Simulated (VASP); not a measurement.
# PbSe2 (fluorite type) (Fm-3m) in VASP: single point with PBE

Aim: the single point of PbSe2 (fluorite type) with PBE.

All numbers are computed with VASP 6.6.1; they aren't measurements. Logs are shortened: lines on timing, memory, paths and dates and some standing lists are left out, and cuts for length are marked.

### Step 1. The cell of the first run

The structure is cubic, space group Fm-3m (No. 225). The conventional cell has a = 7.124 Å, b = 7.124 Å, c = 7.124 Å, α = 90.00°, β = 90.00°, γ = 90.00°. Pb (site symmetry m-3m) has 8 Se at 3.08 Å within 4.1 Å. Within 4.1 Å of Se (site symmetry -43m) lie 4 Pb at 3.08 Å and 6 Se at 3.56 Å.

### Step 2. Single point, PBE

The input, INCAR:

```
  PREC = Accurate
  ENCUT = 500
  EDIFF = 1E-6
  ISMEAR = -1
  SIGMA = 0.03
  LREAL = False
  LASPH = True
  NELM = 120
  ALGO = Normal
  ISIF = 2
  LWAVE = False
  LCHARG = False
  GGA = PE
  NBANDS = 20
  GGA_COMPAT = False
```

The input, KPOINTS:

```
Automatic mesh
0
Gamma
  9 9 9
```

The input, POSCAR:

```
PbSe2
1.0
    0.0000000000      3.5618365266      3.5618365266
    3.5618365266      0.0000000000      3.5618365266
    3.5618365266      3.5618365266      0.0000000000
Pb Se
1 2
Direct
    0.0000000000      0.0000000000      0.0000000000
    0.2500000000      0.2500000000      0.2500000000
    0.7500000000      0.7500000000      0.7500000000
```

Potentials or basis: VASP PAW PBE potentials, release 64 (Pb_d, Se).

On the command line:

```
> cat potpaw_PBE.64/Pb_d/POTCAR potpaw_PBE.64/Se/POTCAR > POTCAR
> mpirun -np 1 vasp_std > vasp.out
```

OUTCAR:

```text
PREC = Accurate
   ENCUT = 500
   EDIFF = 1E-6
   ISMEAR = -1
   LREAL = False
   LASPH = True
   NELM = 120
   ISIF = 2
   GGA = PE

 ion  position               nearest neighbor table
   1  0.000  0.000  0.000-   3 3.08   3 3.08   3 3.08   2 3.08   2 3.08   2 3.08   3 3.08   2 3.08

   2  0.250  0.250  0.250-   1 3.08   1 3.08   1 3.08   1 3.08
   3  0.750  0.750  0.750-   1 3.08   1 3.08   1 3.08   1 3.08

  LATTYP: Found a face centered cubic cell.
 ALAT       =     7.1236730532

  Lattice vectors:

 A1 = (   0.0000000000,   3.5618365266,   3.5618365266)
 A2 = (   3.5618365266,   0.0000000000,   3.5618365266)
 A3 = (   3.5618365266,   3.5618365266,   0.0000000000)

Analysis of symmetry for initial positions (statically):
=====================================================================
 Subroutine PRICEL returns:
 Original cell was already a primitive cell.

 Routine SETGRP: Setting up the symmetry group for a
 face centered cubic supercell.

 Subroutine GETGRP returns: Found 48 space group operations
 (whereof 48 operations were pure point group operations)
 out of a pool of 48 trial point group operations.

The static configuration has the point symmetry O_h .

Analysis of symmetry for dynamics (positions and initial velocities):
=====================================================================
 Subroutine PRICEL returns:
 Original cell was already a primitive cell.

 Routine SETGRP: Setting up the symmetry group for a
 face centered cubic supercell.

 Subroutine GETGRP returns: Found 48 space group operations
 (whereof 48 operations were pure point group operations)
 out of a pool of 48 trial point group operations.

The dynamic configuration has the point symmetry O_h .

 Subroutine INISYM returns: Found 48 space group operations
 (whereof 48 operations are pure point group operations),
 and found     1 'primitive' translations

----------------------------------------------------------------------------------------

                                     Primitive cell

  volume of cell :      90.3758

  direct lattice vectors                    reciprocal lattice vectors
     0.000000000  3.561836527  3.561836527    -0.140377021  0.140377021  0.140377021
     3.561836527  0.000000000  3.561836527     0.140377021 -0.140377021  0.140377021
     3.561836527  3.561836527  0.000000000     0.140377021  0.140377021 -0.140377021

  length of vectors
     5.037197523  5.037197523  5.037197523     0.243140132  0.243140132  0.243140132

  position of ions in fractional coordinates (direct lattice)
     0.000000000  0.000000000  0.000000000
     0.250000000  0.250000000  0.250000000
     0.750000000  0.750000000  0.750000000

  ion indices of the primitive-cell ions
   primitive index   ion index
                 1           1
                 2           2
                 3           3

----------------------------------------------------------------------------------------

 KPOINTS: Automatic mesh

Automatic generation of k-mesh.
 Grid dimensions read from file:
 generate k-points for:    9    9    9

 Generating k-lattice:

  Cartesian coordinates                     Fractional coordinates (reciprocal lattice)
    -0.015597447  0.015597447  0.015597447     0.111111111  0.000000000  0.000000000
     0.015597447 -0.015597447  0.015597447     0.000000000  0.111111111  0.000000000
     0.015597447  0.015597447 -0.015597447     0.000000000  0.000000000  0.111111111

  Length of vectors
     0.027015570  0.027015570  0.027015570

  Shift w.r.t. Gamma in fractional coordinates (k-lattice)
     0.000000000  0.000000000  0.000000000

 Subroutine IBZKPT returns following result:
 ===========================================

 Found     35 irreducible k-points:

 Following reciprocal coordinates:
            Coordinates               Weight
  0.000000  0.000000  0.000000      1.000000
  0.111111  0.000000  0.000000      8.000000
  0.222222  0.000000  0.000000      8.000000
  0.333333  0.000000  0.000000      8.000000
  0.444444  0.000000  0.000000      8.000000
  0.111111  0.111111  0.000000      6.000000
[... 16 lines left out ...]
 -0.333333  0.333333  0.000000     12.000000
  0.444444  0.444444  0.000000      6.000000
 [... further k-points ...]
   k-points           NKPTS =     35   k-points in BZ     NKDIM =     35   number of bands    NBANDS=     20
   number of dos      NEDOS =    301   number of ions     NIONS =      3
   total plane-waves  NPLWV =  64000
   dimension x,y,z NGX =    40 NGY =   40 NGZ =   40
   dimension x,y,z NGXF=    80 NGYF=   80 NGZF=   80
   ions per type =               1   2
   NGX,Y,Z   is equivalent  to a cutoff of  13.20, 13.20, 13.20 a.u.
   NGXF,Y,Z  is equivalent  to a cutoff of  26.40, 26.40, 26.40 a.u.
 SYSTEM =  unknown system
   PREC   = accura    normal or accurate (medium, high low for compatibility)
   ISTART =      0    job   : 0-new  1-cont  2-samecut
   ICHARG =      2    charge: 1-file 2-atom 10-const
   ISPIN  =      1    spin polarized calculation?
   LNONCOLLINEAR =      F non collinear calculations
   LSORBIT =      F    spin-orbit coupling
   LASPH  =      T    aspherical Exc in radial PAW
   ENCUT  =  500.0 eV  36.75 Ry    6.06 a.u.   9.18  9.18  9.18*2*pi/ulx,y,z
   NELM   =    120;   NELMIN=  2; NELMDL= -5     # of ELM steps
   EDIFF  = 0.1E-05   stopping-criterion for ELM
   LREAL  =      F    real-space projection
   EDIFFG = 0.1E-04   stopping-criterion for IOM
   NSW    =      0    number of steps for IOM
   IBRION =     -1    ionic relax: 0-MD 1-quasi-New 2-CG
   NFREE  =      0    steps in history (QN), initial steepest desc. (CG)
   ISIF   =      2    stress and relaxation
   ISYM   =      2    0-nonsym 1-usesym 2-fastsym
   POTIM  = 0.5000    time-step for ionic-motion
   TEBEG  =    0.0;   TEEND  =   0.0 temperature during run
   PSTRESS=    0.0 pullay stress
   NELECT =      26.0000    total number of electrons
   NUPDOWN=      -1.0000    fix difference up-down
   EMIN   =  10.00;   EMAX   =-10.00  energy-range for DOS
   EFERMI =   0.00;   METHOD = LEGACY
   ISMEAR =    -1;   SIGMA  =   0.03  broadening in eV -4-tet -1-fermi 0-gaus
   EFERMI_NEDOS =   21; number of points for ismear=-14 and -15
   IALGO  =     38    algorithm
   IMIX   =      4    mixing-type and parameters
     AMIX     =   0.40;   BMIX     =  1.00
     AMIX_MAG =   1.60;   BMIX_MAG =  1.00
  volume/ion in A,a.u.               =      30.13       203.30
  Fermi-wavevector in a.u.,A,eV,Ry     =   1.080725  2.042275 15.891157  1.167967
  Thomas-Fermi vector in A             =   2.216724
   LORBIT       =      0    0 simple, 1 ext, 2 COOP (PROOUT), +10 PAW based schemes
   GGA     = PE    functional components
   LHFCALC =     F    Hartree Fock is set to
   AEXX    =    0.0000 exact exchange contribution
   IVDW    =     0    specifies the selected vdW correction
   LEPSILON=     F    determine dielectric tensor
   LRPA    =     F    only Hartree local field effects (RPA)
 non-spin polarized calculation
  energy-cutoff  :      500.00
  volume of cell :       90.38
 maximum number of plane-waves:      2306
 NGX is ok and might be reduce to    40
   NGX = 19   NGY = 19   NGZ = 19

 number of electron      25.9999999 magnetization

 Free energy of the ion-electron system (eV)
  ---------------------------------------------------
  ext. energy  EPLUGINS =         0.00000000
  ---------------------------------------------------
  free energy    TOTEN  =       -10.25649033 eV

  energy without entropy =      -10.24467768  energy(sigma->0) =      -10.25058400

 E-fermi :   3.0896     XC(G=0):  -8.9859

 val. band max:        3.0755768366   @ k =  -0.4444   0.2222   0.0000
 cond. band min:       3.1202505789   @ k =  -0.4444   0.3333   0.1111
 fundamental gap:      0.0446737423
 Fermi energy:         3.0895994621

 k-point     1 :       0.0000    0.0000    0.0000
  band No.  band energies     occupation
      1     -13.1491      2.00000
      2     -13.1491      2.00000
      3     -13.1491      2.00000
      4     -13.1136      2.00000
      5     -13.1136      2.00000
      6     -10.1592      2.00000
[... 12 lines left out ...]
     19       9.7630      0.00000
     20       9.7630      0.00000

 k-point     2 :       0.1111    0.0000    0.0000
  band No.  band energies     occupation
      1     -13.1529      2.00000
      2     -13.1481      2.00000
      3     -13.1481      2.00000
      4     -13.1136      2.00000
      5     -13.1136      2.00000
      6     -10.0917      2.00000
[... 12 lines left out ...]
     19       9.9989      0.00000
     20      10.0338      0.00000

 k-point     3 :       0.2222    0.0000    0.0000
  band No.  band energies     occupation
      1     -13.1631      2.00000
      2     -13.1455      2.00000
      3     -13.1455      2.00000
      4     -13.1133      2.00000
      5     -13.1133      2.00000
      6      -9.8931      2.00000
[... 12 lines left out ...]
     19      10.6267      0.00000
     20      10.9458      0.00000

 k-point     4 :       0.3333    0.0000    0.0000
  band No.  band energies     occupation
      1     -13.1753      2.00000
      2     -13.1430      2.00000
      3     -13.1430      2.00000
      4     -13.1127      2.00000
      5     -13.1127      2.00000
      6      -9.5798      2.00000
[... 12 lines left out ...]
     19      11.3547      0.00000
     20      11.3547      0.00000

 k-point     5 :       0.4444    0.0000    0.0000
  band No.  band energies     occupation
      1     -13.1836      2.00000
      2     -13.1416      2.00000
      3     -13.1416      2.00000
      4     -13.1121      2.00000
      5     -13.1121      2.00000
      6      -9.1914      2.00000
[... 12 lines left out ...]
     19      11.4553      0.00000
     20      11.4553      0.00000
[... 353 lines left out ...]
      6      -9.2849      2.00000
[... 12 lines left out ...]
     19      10.9529      0.00000
     20      12.5246      0.00000

 k-point    22 :      -0.4444    0.3333    0.0000
  band No.  band energies     occupation
      1     -13.1878      2.00000
      2     -13.1460      2.00000
      3     -13.1340      2.00000
      4     -13.1167      2.00000
      5     -13.1104      2.00000
      6      -9.0575      2.00000
[... 12 lines left out ...]
     19      11.7470      0.00000
     20      12.3089      0.00000

 k-point    23 :      -0.3333    0.3333    0.0000
  band No.  band energies     occupation
      1     -13.1748      2.00000
      2     -13.1580      2.00000
      3     -13.1357      2.00000
      4     -13.1152      2.00000
      5     -13.1118      2.00000
      6      -8.8749      2.00000
[... 12 lines left out ...]
     19      12.5880      0.00000
     20      12.7628      0.00000

 k-point    24 :       0.4444    0.4444    0.0000
  band No.  band energies     occupation
      1     -13.2013      2.00000
      2     -13.1322      2.00000
      3     -13.1322      2.00000
      4     -13.1183      2.00000
      5     -13.1089      2.00000
      6      -9.2130      2.00000
[... 12 lines left out ...]
     19      10.8809      0.00000
     20      11.9490      0.00000

 [... further k-points ...]
[... 5 lines left out ...]
  --------------------------------------------------------------------------------------
  -------------------------------------------------------------------------------------
  Total        0.0110705      0.0110705      0.0110705      0.0000000      0.0000000      0.0000000
  in kB        0.1962579      0.1962579      0.1962579      0.0000000      0.0000000      0.0000000
  external PRESSURE =       0.1962579 kB  Pullay stress =       0.0000000 kB

 VOLUME and BASIS-vectors are now :
 -----------------------------------------------------------------------------
  energy-cutoff  :      500.00
  volume of cell :       90.38
      direct lattice vectors                 reciprocal lattice vectors
     0.000000000  3.561836527  3.561836527    -0.140377021  0.140377021  0.140377021
     3.561836527  0.000000000  3.561836527     0.140377021 -0.140377021  0.140377021
     3.561836527  3.561836527  0.000000000     0.140377021  0.140377021 -0.140377021

 POSITION                                       TOTAL-FORCE (eV/Angst)
 -----------------------------------------------------------------------------------
      0.00000      0.00000      0.00000         0.000000      0.000000      0.000000
      1.78092      1.78092      1.78092         0.000000      0.000000      0.000000
      5.34275      5.34275      5.34275        -0.000000     -0.000000     -0.000000
 -----------------------------------------------------------------------------------
    total drift:                               -0.000000      0.000000      0.000000

  FREE ENERGIE OF THE ION-ELECTRON SYSTEM (eV)
  ---------------------------------------------------
  free  energy   TOTEN  =       -10.2564903278 eV

  energy  without entropy=      -10.2446776800  energy(sigma->0) =      -10.25058400
```

It took 66 s on 1 thread of Intel Xeon 6975P-C, shared host; peak memory 0.26 GiB.

What came out:

```
Free energy : -10.2565 eV
Pressure    : 0.0 GPa
```

Levels at points of the mesh, in eV from the Fermi level:
```csv
k point,band 11,band 12,band 13,band 14,band 15,band 16
"(0.00, 0.00, 0.00)",-2.10,-0.96,-0.96,-0.96,2.48,2.48
```

Caveat: this odd mesh misses L, where the gap lies, so gap, dielectric constants and Born charges aren't listed; spin-orbit coupling is left out, which moves the levels of the heavy elements.
